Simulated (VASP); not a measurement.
**WC: single point with PBE**

WC:

```
CELL_PARAMETERS angstrom
2.90650 0.00000 0.00000
-1.45325 2.51710 0.00000
0.00000 0.00000 2.83660
ATOMIC_POSITIONS crystal
W 0.00000 0.00000 0.00000
C 0.66667 0.33333 0.50000
```

| Property | Result |
| --- | --- |
| Program | VASP 6.6.1 |
| Task | single point |
| Functional | PBE |
| Potentials or basis | VASP PAW PBE potentials, release 64 (W_sv, C) |
| Cutoff | 600 eV |
| k mesh | 8 × 8 × 7 |
| Occupations | fermi-dirac, width 0.05 eV |
| Spin | no spin polarisation |
| Dipole correction | no |
| Further INCAR settings | ALGO = Normal; EDIFF = 1e-06; NBANDS = 16 |

* Pressure: 6.6 GPa
* Band gap on the k mesh: zero (bands 9 and 10 overlap by 0.94 eV)

Stress tensor (GPa, compression positive):
```
6.84 0.00 0.00
0.00 6.84 0.00
0.00 0.00 6.02
```

Levels at points of the mesh, in eV from the Fermi level:
```
           k point  band 7  band 8  band 9  band 10  band 11  band 12
(0.00, 0.00, 0.00)   -3.46   -3.46   -0.05     3.10     3.10     5.49
(0.50, 0.00, 0.00)   -3.75   -3.70   -0.61     2.21     4.41     4.75
```

It took 8.3 s on 1 thread of Intel Xeon 8481C (shared host), peak memory 0.15 GiB.

Caveat: the cell stands under pressure; spin-orbit coupling is left out, which moves the levels of the heavy elements.
